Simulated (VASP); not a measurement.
# RuS3 (P2_1/m) in VASP: single point with PBEsol

Aim: the single point of RuS3 with PBEsol.

Program: VASP 6.6.1. These are calculated values, not measurements. Logs are shortened: lines on timing, memory, paths and dates and some standing lists are left out, and cuts for length are marked.

### Step 1. The cell of the first run

Symmetry: P2_1/m, No. 11, monoclinic system. The conventional cell has a = 4.825 Å, b = 3.446 Å, c = 8.519 Å, α = 90.00°, β = 97.67°, γ = 90.00°. Within 3.1 Å of Ru (site symmetry m) lie 8 S at 2.36 to 2.65 Å. Within 2.8 Å of S (site symmetry m) lie 2 S at 2.08 to 2.74 Å and 2 Ru at 2.42 Å. S (site symmetry m) has 4 Ru at 2.36 to 2.65 Å and 10 S at 3.01 to 3.29 Å within 3.3 Å. Within 2.8 Å of S (site symmetry m) lie 2 S at 2.08 to 2.74 Å and 2 Ru at 2.42 Å.

### Step 2. Single point, PBEsol

INCAR reads:

```
SYSTEM = RuS3
ALGO = Normal
EDIFF = 1E-6
ENCUT = 560
GGA = PS
GGA_COMPAT = .FALSE.
ISIF = 2
ISMEAR = 0
LASPH = .TRUE.
LCHARG = .FALSE.
LREAL = .FALSE.
LWAVE = .FALSE.
NBANDS = 44
NELM = 120
PREC = Accurate
SIGMA = 0.1
```

KPOINTS reads:

```
k-points
0
G
  4 6 4
  0 0 0
```

POSCAR reads:

```
RuS3
1.0
    4.8252616868      0.0000000000     -0.0012683996
    0.0000000000      3.4457385922      0.0000000000
   -1.1352785321      0.0000000000      8.4432732430
Ru S
2 6
Direct
    0.2888805124      0.7500000000      0.6605350605
    0.7111194876      0.2500000000      0.3394649395
    0.8893294869      0.7500000000      0.1797136427
    0.1106705131      0.2500000000      0.8202863573
    0.2427800093      0.2500000000      0.4688048582
    0.7572199907      0.7500000000      0.5311951418
    0.5419333895      0.2500000000      0.8192743472
    0.4580666105      0.7500000000      0.1807256528
```

Potentials or basis: VASP PAW PBE potentials, release 64 (Ru_sv, S).

The run is started by

```
$ cat potpaw_PBE.64/Ru_sv/POTCAR potpaw_PBE.64/S/POTCAR > POTCAR
$ mpirun -np 1 vasp_std > vasp.out
```

OUTCAR:

```text
SYSTEM = RuS3
   EDIFF = 1E-6
   ENCUT = 560
   GGA = PS
   ISIF = 2
   ISMEAR = 0
   LASPH = .TRUE.
   LREAL = .FALSE.
   NELM = 120
   PREC = Accurate

 ion  position               nearest neighbor table
   1  0.289  0.750  0.661-   5 2.36   5 2.36   7 2.42   7 2.42   4 2.42   4 2.42   6 2.64   6 2.65

   2  0.711  0.250  0.339-   6 2.36   6 2.36   8 2.42   8 2.42   3 2.42   3 2.42   5 2.64   5 2.65

   3  0.889  0.750  0.180-   8 2.08   2 2.42   2 2.42   8 2.74
   4  0.111  0.250  0.820-   7 2.08   1 2.42   1 2.42   7 2.74
   5  0.243  0.250  0.469-   1 2.36   1 2.36   2 2.64   2 2.65
   6  0.757  0.750  0.531-   2 2.36   2 2.36   1 2.64   1 2.65
   7  0.542  0.250  0.819-   4 2.08   1 2.42   1 2.42   4 2.74
   8  0.458  0.750  0.181-   3 2.08   2 2.42   2 2.42   3 2.74

  LATTYP: Found a simple monoclinic cell.
 ALAT       =     4.8252618535
 B/A-ratio  =     0.7141039589
 C/A-ratio  =     1.7655530660
 COS(beta)  =    -0.1335208104

  Lattice vectors:

 A1 = (   4.8252616868,   0.0000000000,  -0.0012683996)
 A2 = (   0.0000000000,   3.4457385922,   0.0000000000)
 A3 = (  -1.1352785321,   0.0000000000,   8.4432732430)

Analysis of symmetry for initial positions (statically):
=====================================================================
 Subroutine PRICEL returns:
 Original cell was already a primitive cell.

 Routine SETGRP: Setting up the symmetry group for a
 simple monoclinic supercell.

 Subroutine GETGRP returns: Found  4 space group operations
 (whereof  2 operations were pure point group operations)
 out of a pool of  4 trial point group operations.

The static configuration has the point symmetry S_2 .
 The point group associated with its full space group is C_2h.

Analysis of symmetry for dynamics (positions and initial velocities):
=====================================================================
 Subroutine PRICEL returns:
 Original cell was already a primitive cell.

 Routine SETGRP: Setting up the symmetry group for a
 simple monoclinic supercell.

 Subroutine GETGRP returns: Found  4 space group operations
 (whereof  2 operations were pure point group operations)
 out of a pool of  4 trial point group operations.

The dynamic configuration has the point symmetry S_2 .
 The point group associated with its full space group is C_2h.

 Subroutine INISYM returns: Found  4 space group operations
 (whereof  2 operations are pure point group operations),
 and found     1 'primitive' translations

----------------------------------------------------------------------------------------

                                     Primitive cell

  volume of cell :     140.3779

  direct lattice vectors                    reciprocal lattice vectors
     4.825261687  0.000000000 -0.001268400     0.207249971  0.000000000  0.027866733
     0.000000000  3.445738592  0.000000000     0.000000000  0.290213542  0.000000000
    -1.135278532  0.000000000  8.443273243     0.000031134  0.000000000  0.118441666

  length of vectors
     4.825261854  3.445738592  8.519255860     0.209115053  0.290213542  0.118441670

  position of ions in fractional coordinates (direct lattice)
     0.288880512  0.750000000  0.660535061
     0.711119488  0.250000000  0.339464939
     0.889329487  0.750000000  0.179713643
     0.110670513  0.250000000  0.820286357
     0.242780009  0.250000000  0.468804858
     0.757219991  0.750000000  0.531195142
     0.541933390  0.250000000  0.819274347
     0.458066610  0.750000000  0.180725653

  ion indices of the primitive-cell ions
   primitive index   ion index
                 1           1
                 2           2
                 3           3
                 4           4
                 5           5
                 6           6
                 7           7
                 8           8

----------------------------------------------------------------------------------------

 KPOINTS: k-points

Automatic generation of k-mesh.
 Grid dimensions read from file:
 generate k-points for:    4    6    4

 Generating k-lattice:

  Cartesian coordinates                     Fractional coordinates (reciprocal lattice)
     0.051812493  0.000000000  0.006966683     0.250000000  0.000000000 -0.000000000
     0.000000000  0.048368924  0.000000000     0.000000000  0.166666667  0.000000000
     0.000007784  0.000000000  0.029610416     0.000000000  0.000000000  0.250000000

  Length of vectors
     0.052278763  0.048368924  0.029610417

  Shift w.r.t. Gamma in fractional coordinates (k-lattice)
     0.000000000  0.000000000  0.000000000

 Subroutine IBZKPT returns following result:
 ===========================================

 Found     40 irreducible k-points:

 Following reciprocal coordinates:
            Coordinates               Weight
  0.000000  0.000000  0.000000      1.000000
  0.250000  0.000000  0.000000      2.000000
  0.500000  0.000000  0.000000      1.000000
  0.000000  0.166667  0.000000      2.000000
  0.250000  0.166667  0.000000      4.000000
  0.500000  0.166667  0.000000      2.000000
[... 16 lines left out ...]
  0.500000  0.333333  0.250000      4.000000
 -0.250000  0.333333  0.250000      4.000000
 [... further k-points ...]
   k-points           NKPTS =     40   k-points in BZ     NKDIM =     40   number of bands    NBANDS=     44
   number of dos      NEDOS =    301   number of ions     NIONS =      8
   total plane-waves  NPLWV =  78400
   dimension x,y,z NGX =    40 NGY =   28 NGZ =   70
   dimension x,y,z NGXF=    80 NGYF=   56 NGZF=  140
   ions per type =               2   6
   NGX,Y,Z   is equivalent  to a cutoff of  13.78, 13.51, 13.66 a.u.
   NGXF,Y,Z  is equivalent  to a cutoff of  27.56, 27.02, 27.32 a.u.
 SYSTEM =  RuS3
   PREC   = accura    normal or accurate (medium, high low for compatibility)
   ISTART =      0    job   : 0-new  1-cont  2-samecut
   ICHARG =      2    charge: 1-file 2-atom 10-const
   ISPIN  =      1    spin polarized calculation?
   LNONCOLLINEAR =      F non collinear calculations
   LSORBIT =      F    spin-orbit coupling
   LASPH  =      T    aspherical Exc in radial PAW
   ENCUT  =  560.0 eV  41.16 Ry    6.42 a.u.   9.31  6.65 16.44*2*pi/ulx,y,z
   NELM   =    120;   NELMIN=  2; NELMDL= -5     # of ELM steps
   EDIFF  = 0.1E-05   stopping-criterion for ELM
   LREAL  =      F    real-space projection
   EDIFFG = 0.1E-04   stopping-criterion for IOM
   NSW    =      0    number of steps for IOM
   IBRION =     -1    ionic relax: 0-MD 1-quasi-New 2-CG
   NFREE  =      0    steps in history (QN), initial steepest desc. (CG)
   ISIF   =      2    stress and relaxation
   ISYM   =      2    0-nonsym 1-usesym 2-fastsym
   POTIM  = 0.5000    time-step for ionic-motion
   TEBEG  =    0.0;   TEEND  =   0.0 temperature during run
   PSTRESS=    0.0 pullay stress
   NELECT =      68.0000    total number of electrons
   NUPDOWN=      -1.0000    fix difference up-down
   EMIN   =  10.00;   EMAX   =-10.00  energy-range for DOS
   EFERMI =   0.00;   METHOD = LEGACY
   ISMEAR =     0;   SIGMA  =   0.10  broadening in eV -4-tet -1-fermi 0-gaus
   EFERMI_NEDOS =   21; number of points for ismear=-14 and -15
   IALGO  =     38    algorithm
   IMIX   =      4    mixing-type and parameters
     AMIX     =   0.40;   BMIX     =  1.00
     AMIX_MAG =   1.60;   BMIX_MAG =  1.00
  volume/ion in A,a.u.               =      17.55       118.41
  Fermi-wavevector in a.u.,A,eV,Ry     =   1.285716  2.429650 22.491308  1.653065
  Thomas-Fermi vector in A             =   2.417833
   LORBIT       =      0    0 simple, 1 ext, 2 COOP (PROOUT), +10 PAW based schemes
   GGA     = PS    functional components
   LHFCALC =     F    Hartree Fock is set to
   AEXX    =    0.0000 exact exchange contribution
   IVDW    =     0    specifies the selected vdW correction
   LEPSILON=     F    determine dielectric tensor
   LRPA    =     F    only Hartree local field effects (RPA)
 non-spin polarized calculation
 Gauss-broadening in eV      SIGMA  =   0.10
  energy-cutoff  :      560.00
  volume of cell :      140.38
 maximum number of plane-waves:      4256
 NGX is ok and might be reduce to    40
   NGX = 19   NGY = 13   NGZ = 33

 number of electron      67.9999995 magnetization

 Free energy of the ion-electron system (eV)
  ---------------------------------------------------
  ext. energy  EPLUGINS =         0.00000000
  ---------------------------------------------------
  free energy    TOTEN  =       -47.42117701 eV

  energy without entropy =      -47.40523679  energy(sigma->0) =      -47.41320690

 E-fermi :   7.7804     XC(G=0): -10.8975

 val. band max:        7.7781447678   @ k =   0.5000   0.1667   0.5000
 cond. band min:       7.8062918961   @ k =   0.5000   0.1667   0.5000
 fundamental gap:      0.0281471283
 Fermi energy:         7.7803526764

 k-point     1 :       0.0000    0.0000    0.0000
  band No.  band energies     occupation
      1     -65.2715      2.00000
      2     -65.2711      2.00000
      3     -35.4681      2.00000
      4     -35.4662      2.00000
      5     -35.3283      2.00000
      6     -35.3235      2.00000
[... 36 lines left out ...]
     43      12.8098      0.00000
     44      12.8489      0.00000

 k-point     2 :       0.2500    0.0000    0.0000
  band No.  band energies     occupation
      1     -65.2714      2.00000
      2     -65.2712      2.00000
      3     -35.4678      2.00000
      4     -35.4664      2.00000
      5     -35.3280      2.00000
      6     -35.3247      2.00000
[... 36 lines left out ...]
     43      12.2782      0.00000
     44      13.1262      0.00000

 k-point     3 :       0.5000    0.0000    0.0000
  band No.  band energies     occupation
      1     -65.2713      2.00000
      2     -65.2713      2.00000
      3     -35.4671      2.00000
      4     -35.4671      2.00000
      5     -35.3268      2.00000
      6     -35.3267      2.00000
[... 976 lines left out ...]
     43      13.6320      0.00000
     44      13.7808      0.00000

 k-point    24 :      -0.2500    0.3333    0.2500
  band No.  band energies     occupation
      1     -65.2695      2.00000
      2     -65.2694      2.00000
      3     -35.5107      2.00000
      4     -35.5100      2.00000
      5     -35.3233      2.00000
      6     -35.3216      2.00000
[... 36 lines left out ...]
     43      13.1447      0.00000
     44      13.4337      0.00000

 [... further k-points ...]

------------------------ aborting loop because EDIFF is reached ----------------------------------------

  FORCE on cell =-STRESS in cart. coord.  units (eV):
  Direction    XX          YY          ZZ          XY          YZ          ZX
  --------------------------------------------------------------------------------------
  -------------------------------------------------------------------------------------
  Total       -0.7753915     -0.2392769     -0.3865602      0.0000000      0.0000000      0.0149425
  in kB       -8.8497887     -2.7309437     -4.4119338      0.0000000      0.0000000      0.1705433
  external PRESSURE =      -5.3308888 kB  Pullay stress =       0.0000000 kB

 VOLUME and BASIS-vectors are now :
 -----------------------------------------------------------------------------
  energy-cutoff  :      560.00
  volume of cell :      140.38
      direct lattice vectors                 reciprocal lattice vectors
     4.825261687  0.000000000 -0.001268400     0.207249971  0.000000000  0.027866733
     0.000000000  3.445738592  0.000000000     0.000000000  0.290213542  0.000000000
    -1.135278532  0.000000000  8.443273243     0.000031134  0.000000000  0.118441666

 POSITION                                       TOTAL-FORCE (eV/Angst)
 -----------------------------------------------------------------------------------
      0.64403      2.58430      5.57671         0.020737      0.000000      0.018212
      3.04595      0.86143      2.86529        -0.020737     -0.000000     -0.018212
      4.08722      2.58430      1.51624        -0.110061     -0.000000      0.038337
     -0.39724      0.86143      6.92576         0.110061     -0.000000     -0.038337
      0.63925      0.86143      3.95794        -0.014708      0.000000      0.009602
      3.05073      2.58430      4.48407         0.014708     -0.000000     -0.009602
      1.68487      0.86143      6.91667        -0.112452     -0.000000     -0.053132
      2.00512      2.58430      1.52534         0.112452     -0.000000      0.053132
 -----------------------------------------------------------------------------------
    total drift:                               -0.000000     -0.000000      0.000000

  FREE ENERGIE OF THE ION-ELECTRON SYSTEM (eV)
  ---------------------------------------------------
  free  energy   TOTEN  =       -47.4211770104 eV

  energy  without entropy=      -47.4052367896  energy(sigma->0) =      -47.41320690
```

Wall time 3.1 min (1 thread of Intel Xeon Platinum 8488C (Sapphire Rapids), shared host); peak memory 0.38 GiB.

Results:

* Free energy: -47.4212 eV
* Pressure: -0.5 GPa
* Largest force: 0.124 eV/Å
* Band gap on the k mesh: zero (bands 34 and 35 overlap by 0.69 eV)

Forces in eV/Å, atoms in the order of the input:
```
Ru   0.021  0.000  0.018
Ru  -0.021  0.000 -0.018
S   -0.110  0.000  0.038
S    0.110  0.000 -0.038
S   -0.015  0.000  0.010
S    0.015  0.000 -0.010
S   -0.112  0.000 -0.053
S    0.112  0.000  0.053
```

Stress tensor (GPa, compression positive):
```
-0.88  0.00  0.02
 0.00 -0.27  0.00
 0.02  0.00 -0.44
```

Caveat: the PAW data sets were made with another functional, which shifts forces and pressure a little; this functional lacks dispersion, which binds layers or chains, so the pressure and a relaxed spacing across them are unreliable.

The gap in the log of VASP goes by the Fermi energy; the results here count the filled bands.